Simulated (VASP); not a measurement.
# Hg2H4 in VASP: single point with PBE

Aim: the single point of Hg2H4 with PBE.

All numbers are computed with VASP 6.6.1; they aren't measurements. Logs are shortened: lines on timing, memory, paths and dates and some standing lists are left out, and cuts for length are marked.

## (1) The cell of the first run

The cell holds a molecule in a box, 6 atoms: a = 12.210 Å, b = 9.000 Å, c = 15.690 Å, α = 90.00°, β = 90.00°, γ = 90.00°.

## (2) Single point, PBE

Input file INCAR:

```
SYSTEM = HgH2
  PREC = Accurate
  ENCUT = 410
  EDIFF = 1E-6
  ISMEAR = 0
  SIGMA = 0.01
  LREAL = .False.
  LASPH = .True.
  NELM = 120
  ALGO = Normal
  ISIF = 2
  LWAVE = .False.
  LCHARG = .False.
  GGA = PE
  NBANDS = 31
  GGA_COMPAT = .False.
  NELMDL = -8
```

Input file KPOINTS:

```
Automatic mesh
0
Gamma
  1 1 1
  0 0 0
```

Input file POSCAR:

```
HgH2
1.0
   12.2100000000      0.0000000000      0.0000000000
    0.0000000000      9.0000000000      0.0000000000
    0.0000000000      0.0000000000     15.6900000000
Hg H
2 4
Direct
    0.4468738700      0.5000000000      0.6256297000
    0.5530999200      0.5000000000      0.3741064400
    0.6314234200      0.5000000000      0.4612441000
    0.3685503700      0.5000000000      0.5384914000
    0.5239492200      0.5000000000      0.7129286200
    0.4760245700      0.5000000000      0.2868068800
```

Potentials or basis: VASP PAW PBE potentials, release 64 (Hg_sv_GW, H).

On the command line:

```sh
$ cat potpaw_PBE.64/Hg_sv_GW/POTCAR potpaw_PBE.64/H/POTCAR > POTCAR
$ mpirun -np 1 vasp_gam > vasp.out
```

OUTCAR:

```text
SYSTEM = HgH2
   PREC = Accurate
   ENCUT = 410
   EDIFF = 1E-6
   ISMEAR = 0
   LREAL = .False.
   LASPH = .True.
   NELM = 120
   ISIF = 2
   GGA = PE
   NELMDL = -8

 ion  position               nearest neighbor table
   1  0.447  0.500  0.626-   5 1.66   4 1.67
   2  0.553  0.500  0.374-   6 1.66   3 1.67
   3  0.631  0.500  0.461-   2 1.67
   4  0.369  0.500  0.538-   1 1.67
   5  0.524  0.500  0.713-   1 1.66
   6  0.476  0.500  0.287-   2 1.66

  LATTYP: Found a simple orthorhombic cell.
 ALAT       =     9.0000000000
 B/A-ratio  =     1.3566666667
 C/A-ratio  =     1.7433333333

  Lattice vectors:

 A1 = (   0.0000000000,  -9.0000000000,   0.0000000000)
 A2 = (  12.2100000000,   0.0000000000,   0.0000000000)
 A3 = (   0.0000000000,   0.0000000000,  15.6900000000)

Analysis of symmetry for initial positions (statically):
=====================================================================
 Subroutine PRICEL returns:
 Original cell was already a primitive cell.

 Routine SETGRP: Setting up the symmetry group for a
 simple orthorhombic supercell.

 Subroutine GETGRP returns: Found  4 space group operations
 (whereof  2 operations were pure point group operations)
 out of a pool of  8 trial point group operations.

The static configuration has the point symmetry C_1h.
 The point group associated with its full space group is C_2h.

Analysis of symmetry for dynamics (positions and initial velocities):
=====================================================================
 Subroutine PRICEL returns:
 Original cell was already a primitive cell.

 Routine SETGRP: Setting up the symmetry group for a
 simple orthorhombic supercell.

 Subroutine GETGRP returns: Found  4 space group operations
 (whereof  2 operations were pure point group operations)
 out of a pool of  8 trial point group operations.

The dynamic configuration has the point symmetry C_1h.
 The point group associated with its full space group is C_2h.

 Subroutine INISYM returns: Found  4 space group operations
 (whereof  2 operations are pure point group operations),
 and found     1 'primitive' translations

----------------------------------------------------------------------------------------

                                     Primitive cell

  volume of cell :    1724.1741

  direct lattice vectors                    reciprocal lattice vectors
    12.210000000  0.000000000  0.000000000     0.081900082  0.000000000  0.000000000
     0.000000000  9.000000000  0.000000000     0.000000000  0.111111111  0.000000000
     0.000000000  0.000000000 15.690000000     0.000000000  0.000000000  0.063734863

  length of vectors
    12.210000000  9.000000000 15.690000000     0.081900082  0.111111111  0.063734863

  position of ions in fractional coordinates (direct lattice)
     0.446873870  0.500000000  0.625629700
     0.553099920  0.500000000  0.374106440
     0.631423420  0.500000000  0.461244100
     0.368550370  0.500000000  0.538491400
     0.523949220  0.500000000  0.712928620
     0.476024570  0.500000000  0.286806880

  ion indices of the primitive-cell ions
   primitive index   ion index
                 1           1
                 2           2
                 3           3
                 4           4
                 5           5
                 6           6

----------------------------------------------------------------------------------------

 KPOINTS: Automatic mesh

Automatic generation of k-mesh.
 Grid dimensions read from file:
 generate k-points for:    1    1    1

 Generating k-lattice:

  Cartesian coordinates                     Fractional coordinates (reciprocal lattice)
     0.081900082  0.000000000  0.000000000     1.000000000  0.000000000  0.000000000
     0.000000000  0.111111111  0.000000000     0.000000000  1.000000000  0.000000000
     0.000000000  0.000000000  0.063734863     0.000000000  0.000000000  1.000000000

  Length of vectors
     0.081900082  0.111111111  0.063734863

  Shift w.r.t. Gamma in fractional coordinates (k-lattice)
     0.000000000  0.000000000  0.000000000

 Subroutine IBZKPT returns following result:
 ===========================================

 Found      1 irreducible k-points:

 Following reciprocal coordinates:
            Coordinates               Weight
  0.000000  0.000000  0.000000      1.000000
   k-points           NKPTS =      1   k-points in BZ     NKDIM =      1   number of bands    NBANDS=     31
   number of dos      NEDOS =    301   number of ions     NIONS =      6
   total plane-waves  NPLWV = 544320
   dimension x,y,z NGX =    84 NGY =   60 NGZ =  108
   dimension x,y,z NGXF=   168 NGYF=  120 NGZF=  216
   ions per type =               2   4
   NGX,Y,Z   is equivalent  to a cutoff of  11.44, 11.08, 11.44 a.u.
   NGXF,Y,Z  is equivalent  to a cutoff of  22.87, 22.17, 22.89 a.u.
 SYSTEM =  HgH2
   PREC   = accura    normal or accurate (medium, high low for compatibility)
   ISTART =      0    job   : 0-new  1-cont  2-samecut
   ICHARG =      2    charge: 1-file 2-atom 10-const
   ISPIN  =      1    spin polarized calculation?
   LNONCOLLINEAR =      F non collinear calculations
   LSORBIT =      F    spin-orbit coupling
   LASPH  =      T    aspherical Exc in radial PAW
   ENCUT  =  410.0 eV  30.13 Ry    5.49 a.u.  20.16 14.86 25.90*2*pi/ulx,y,z
   NELM   =    120;   NELMIN=  2; NELMDL= -8     # of ELM steps
   EDIFF  = 0.1E-05   stopping-criterion for ELM
   LREAL  =      F    real-space projection
[... 7 lines left out ...]
   TEBEG  =    0.0;   TEEND  =   0.0 temperature during run
   PSTRESS=    0.0 pullay stress
   NELECT =      44.0000    total number of electrons
   NUPDOWN=      -1.0000    fix difference up-down
   EMIN   =  10.00;   EMAX   =-10.00  energy-range for DOS
   EFERMI =   0.00;   METHOD = LEGACY
   ISMEAR =     0;   SIGMA  =   0.01  broadening in eV -4-tet -1-fermi 0-gaus
   EFERMI_NEDOS =   21; number of points for ismear=-14 and -15
   IALGO  =     38    algorithm
   IMIX   =      4    mixing-type and parameters
     AMIX     =   0.40;   BMIX     =  1.00
     AMIX_MAG =   1.60;   BMIX_MAG =  1.00
  volume/ion in A,a.u.               =     287.36      1939.22
  Fermi-wavevector in a.u.,A,eV,Ry     =   0.481983  0.910816  3.160741  0.232308
  Thomas-Fermi vector in A             =   1.480369
   LORBIT       =      0    0 simple, 1 ext, 2 COOP (PROOUT), +10 PAW based schemes
   GGA     = PE    functional components
   LHFCALC =     F    Hartree Fock is set to
   AEXX    =    0.0000 exact exchange contribution
   IVDW    =     0    specifies the selected vdW correction
   LEPSILON=     F    determine dielectric tensor
   LRPA    =     F    only Hartree local field effects (RPA)
 non-spin polarized calculation
 Gauss-broadening in eV      SIGMA  =   0.01
  energy-cutoff  :      410.00
  volume of cell :     1724.17
 maximum number of plane-waves:     16206
 NGX is ok and might be reduce to    84
   NGX = 41   NGY = 29   NGZ = 51

 number of electron      44.0000000 magnetization

 Free energy of the ion-electron system (eV)
  ---------------------------------------------------
  ext. energy  EPLUGINS =         0.00000000
  ---------------------------------------------------
  free energy    TOTEN  =       -11.85877460 eV

  energy without entropy =      -11.85877460  energy(sigma->0) =      -11.85877460

 E-fermi :  -6.4599     XC(G=0):  -1.0130

 val. band max:       -6.6260383119   @ k =   0.0000   0.0000   0.0000
 cond. band min:      -1.4089093376   @ k =   0.0000   0.0000   0.0000
 fundamental gap:      5.2171289743
 Fermi energy:        -6.4598795292

 k-point     1 :       0.0000    0.0000    0.0000
  band No.  band energies     occupation
      1    -119.1835      2.00000
      2    -119.1834      2.00000
      3     -67.6222      2.00000
      4     -67.6220      2.00000
      5     -67.4775      2.00000
      6     -67.4773      2.00000
[... 23 lines left out ...]
     30       0.5791      0.00000
     31       0.6184      0.00000

------------------------ aborting loop because EDIFF is reached ----------------------------------------

  FORCE on cell =-STRESS in cart. coord.  units (eV):
  Direction    XX          YY          ZZ          XY          YZ          ZX
  --------------------------------------------------------------------------------------
  -------------------------------------------------------------------------------------
  Total       -1.3820419     -1.0753221     -1.8176476      0.0000000      0.0000000     -0.3732753
  in kB       -1.2842533     -0.9992359     -1.6890370      0.0000000      0.0000000     -0.3468636
  external PRESSURE =      -1.3241754 kB  Pullay stress =       0.0000000 kB

 VOLUME and BASIS-vectors are now :
 -----------------------------------------------------------------------------
  energy-cutoff  :      410.00
  volume of cell :     1724.17
      direct lattice vectors                 reciprocal lattice vectors
    12.210000000  0.000000000  0.000000000     0.081900082  0.000000000  0.000000000
     0.000000000  9.000000000  0.000000000     0.000000000  0.111111111  0.000000000
     0.000000000  0.000000000 15.690000000     0.000000000  0.000000000  0.063734863

 POSITION                                       TOTAL-FORCE (eV/Angst)
 -----------------------------------------------------------------------------------
      5.45633      4.50000      9.81613         0.013779      0.000000     -0.025223
      6.75335      4.50000      5.86973        -0.013779      0.000000      0.025223
      7.70968      4.50000      7.23692        -0.076084      0.000000     -0.099970
      4.50000      4.50000      8.44893         0.076084      0.000000      0.099970
      6.39742      4.50000     11.18585        -0.074037      0.000000     -0.110001
      5.81226      4.50000      4.50000         0.074037      0.000000      0.110001
 -----------------------------------------------------------------------------------
    total drift:                               -0.001440      0.000000     -0.000113

  FREE ENERGIE OF THE ION-ELECTRON SYSTEM (eV)
  ---------------------------------------------------
  free  energy   TOTEN  =       -11.8587746013 eV

  energy  without entropy=      -11.8587746013  energy(sigma->0) =      -11.85877460
```

Wall time 81 s (1 thread of AMD EPYC 9R45 (Zen 5), shared host); peak memory 0.87 GiB.

What came out:

```yaml
Free_energy: -11.8588 eV
Largest_force: 0.133 eV/Å
Gap_between_the_frontier_levels: 5.22 eV
```

Forces in eV/Å, atoms in the order of the input:
```
Hg   0.014  0.000 -0.025
Hg  -0.014  0.000  0.025
H   -0.076  0.000 -0.100
H    0.076  0.000  0.100
H   -0.074  0.000 -0.110
H    0.074  0.000  0.110
```

Levels at points of the mesh, in eV from the valence-band top:
```
           k point  band 19  band 20  band 21  band 22  band 23  band 24  band 25  band 26
(0.00, 0.00, 0.00)    -2.04    -1.65    -0.10     0.00     5.22     5.23     5.85     5.96
```

Caveat: spin-orbit coupling is left out, which moves the levels of the heavy elements.
